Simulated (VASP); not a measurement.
Input of a VASP 6.6.1 run:

File INCAR:

```
SYSTEM = CdF2
PREC = Accurate
ENCUT = 600
EDIFF = 1E-6
ISMEAR = 0
SIGMA = 0.05
LREAL = .FALSE.
LASPH = .TRUE.
NELM = 120
ALGO = Normal
ISIF = 2
LWAVE = .FALSE.
LCHARG = .FALSE.
GGA = CA
NBANDS = 20
GGA_COMPAT = .FALSE.
```

KPOINTS

```
Automatic mesh
0
G
  6 6 6
  0 0 0
```

The input POSCAR:

```
CdF2
1.0
    0.0000000000      2.7116987443      2.7116987443
    2.7116987443      0.0000000000      2.7116987443
    2.7116987443      2.7116987443      0.0000000000
Cd F
1 2
Direct
    0.0000000000      0.0000000000      0.0000000000
    0.2500000000      0.2500000000      0.2500000000
    0.7500000000      0.7500000000      0.7500000000
```

Potentials or basis: VASP PAW LDA potentials, release 64 (Cd, F).

The run is started by

```sh
$ cat potpaw_LDA.64/Cd/POTCAR potpaw_LDA.64/F/POTCAR > POTCAR
$ mpirun -np 1 vasp_std > vasp.out
```

Q: What does it give for the pressure?

A: -6.8 GPa.

Q: Estimate the band gap on the k mesh.

A: 2.75 eV (least direct gap 3.24 eV).

Caveat: the cell stands under tension. A k mesh can miss the band edges.

The LDA single point behind this (3 atoms in its input) took 11 s on one MPI rank of Intel Xeon 8481C. The host was shared, so the time is rough.
